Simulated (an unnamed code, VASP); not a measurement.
One calculation of K2InBr5, two programs

File INCAR:

```
PREC     = Accurate       # precision mode
ENCUT    = 500            # plane-wave cutoff, eV
EDIFF    = 1E-6           # SCF threshold, eV
ISMEAR   = 1              # smearing method
SIGMA    = 0.0961         # smearing width, eV
LREAL    = F              # projectors in reciprocal space
LASPH    = T              # aspherical terms in the spheres
NELM     = 120            # most SCF steps
ALGO     = Normal         # electronic algorithm
ISIF     = 2              # what is computed and relaxed
LWAVE    = F              # write WAVECAR
LCHARG   = T              # write CHGCAR
GGA      = PE             # functional
LELF     = T              # ELF
LVHAR    = T            
NBANDS   = 43             # bands
GGA_COMPAT= F
```

File KPOINTS:

```
regular mesh
0
Gamma
  4 4 6
```

File POSCAR:

```
K2InBr5
1.0
    7.1452530000      0.0000000000      0.0000000000
    0.0000000000      7.1452530000      0.0000000000
    0.0000000000      0.0000000000      4.4308950000
K In Br
2 1 5
Direct
    0.0000000000      0.5000000000      0.5000000000
    0.5000000000      0.0000000000      0.5000000000
    0.0000000000      0.0000000000      0.0000000000
    0.0000000000      0.0000000000      0.5000000000
    0.2190000000      0.2190000000      0.0000000000
    0.7810000000      0.2190000000      0.0000000000
    0.7810000000      0.7810000000      0.0000000000
    0.2190000000      0.7810000000      0.0000000000
```

Input for the unnamed code:

```yaml
crystal:
  lattice:
    - [7.145253, 0.0, 0.0]
    - [0.0, 7.145253, 0.0]
    - [0.0, 0.0, 4.430895]
  atoms:
    - { symbol: K, position: [0.0, 0.5, 0.5] }
    - { symbol: K, position: [0.5, 0.0, 0.5] }
    - { symbol: In, position: [0.0, 0.0, 0.0] }
    - { symbol: Br, position: [0.0, 0.0, 0.5] }
    - { symbol: Br, position: [0.219, 0.219, 0.0] }
    - { symbol: Br, position: [0.781, 0.219, 0.0] }
    - { symbol: Br, position: [0.781, 0.781, 0.0] }
    - { symbol: Br, position: [0.219, 0.781, 0.0] }
  symmetry: { tolerance: 0.0003 }
kpoints:
  mp_grid: { grid: [4, 4, 6], shift: [0, 0, 0] }
  band_path:
    path:
      - [0.0, 0.0, 0.0]
      - [0.0, 0.5, 0.0]
      - [0.5, 0.5, 0.0]
      - [0.0, 0.0, 0.0]
      - [0.0, 0.0, 0.5]
      - [0.0, 0.5, 0.5]
      - [0.5, 0.5, 0.5]
      - [0.0, 0.0, 0.5]
      - [0.0, 0.5, 0.0]
      - [0.0, 0.5, 0.5]
      - [0.5, 0.5, 0.0]
    npoints: 6
magnetization:
  spin_polarized: false
scf:
  occupations: { method: cold, width: 0.0961 }
  lower_state_search: "off"
  max_iter: 200
hamiltonian:
  pseudopotentials: { kind: paw }
  xc: pbe
basis:
  ecutwfc: 420
  fft_grid_basis: typed
output:
  forces: true
  stress: true
  eigenvalues: true
  bader: true
  populations: true
  elf: true
  write_potential: true
  volumetric_format: npy
  dos:
    e_range: [-12, 8]
    de: 0.05
    projected: { site_lists: { Br: [Br], In: [In], K: [K] } }
checkpoint:
  read: saved_state
```

Alike in both runs: task single point; functional PBE; k mesh 4 × 4 × 6; no spin polarisation.

|  | VASP | unnamed code |
| --- | --- | --- |
| version | VASP 6.6.1 | unnamed code |
| potentials or method | VASP PAW PBE potentials, release 64 (K_sv, In_d, Br), cutoff 500 eV | PAW plane waves |
| occupations | methfessel-paxton of order 1, width 0.0961 eV | cold, width 0.0961 eV |
| valence electrons in the cell | 66 | 66 |

```tsv
	VASP	unnamed code	unnamed code less VASP
gap on the k mesh at the Fermi level (eV)	3.38	3.39	+0.006
rms of the force components (eV/Å)	3.908	3.911	+0.0026
```

Atom by atom the forces differ by 0.003 eV/Å (rms over components). The unnamed code's warnings: xc potential rough in thin density.
